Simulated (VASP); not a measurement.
Input of a VASP 6.6.1 run:

File INCAR:

```
SYSTEM = HoAuCl4
ALGO = Normal
EDIFF = 1E-7
EDIFFG = -0.01
ENCUT = 500
GGA = PE
GGA_COMPAT = .False.
IBRION = 2
ISIF = 3
ISMEAR = 0
LASPH = .True.
LCHARG = .False.
LMAXMIX = 6
LREAL = .False.
LWAVE = .False.
NELM = 200
NELMIN = 4
NSW = 100
PREC = Accurate
SIGMA = 0.1
```

File KPOINTS:

```
k-points
0
Gamma
  8 8 8
  0 0 0
```

File POSCAR:

```
HoAuCl4
1.0
    0.0000000000      4.0436383432      4.0436383432
    4.0436383432      0.0000000000      4.0436383432
    4.0436383432      4.0436383432      0.0000000000
Ho Au Cl
1 1 4
Direct
    0.2500000000      0.2500000000      0.2500000000
    0.0000000000      0.0000000000      0.0000000000
    0.6248892689      0.6248892689      0.1253321932
    0.6248892689      0.1253321932      0.6248892689
    0.1253321932      0.6248892689      0.6248892689
    0.6248892689      0.6248892689      0.6248892689
```

Potentials or basis: VASP PAW PBE potentials, release 64 (Ho_3, Au, Cl), 4f in core.

Command:

```sh
$ cat potpaw_PBE.64/Ho_3/POTCAR potpaw_PBE.64/Au/POTCAR potpaw_PBE.64/Cl/POTCAR > POTCAR
$ mpirun -np 1 vasp_std > vasp.out
```

Question: Estimate the relaxed cell.

Answer: a = 5.725 Å, b = 5.725 Å, c = 5.725 Å, α = 60.00°, β = 60.00°, γ = 60.00°.

Question: Estimate the relaxed volume.

Answer: 22.11 Å³/atom.

Question: What does it give for the space group after relaxing (to 0.1 Å)?

Answer: F-43m (No. 216).

Question: Estimate the band gap on the k mesh.

Answer: Zero (bands 24 and 25 overlap by 0.29 eV).

Final structure:
```
Ho Au Cl
1.0
     0.00000    4.04808    4.04808
     4.04808    0.00000    4.04808
     4.04808    4.04808    0.00000
Ho Au Cl
1 1 4
Direct
  0.25000 0.25000 0.25000
  0.00000 0.00000 0.00000
  0.62509 0.62509 0.12474
  0.62509 0.12474 0.62509
  0.12474 0.62509 0.62509
  0.62509 0.62509 0.62509
```

Caveat: spin-orbit coupling is left out, which moves the levels of the heavy elements; the 4f electrons are frozen in the core, so they carry no moment and show no levels; the run has no spin polarisation. Spin polarisation is off, so any magnetic state and its effect on volume and gap are missing.

Cost: the PBE cell relaxation behind this (6 atoms in its input) took 2.5 min of wall time on one MPI rank of Intel Xeon 6975P-C (Granite Rapids). The host was shared with other jobs.
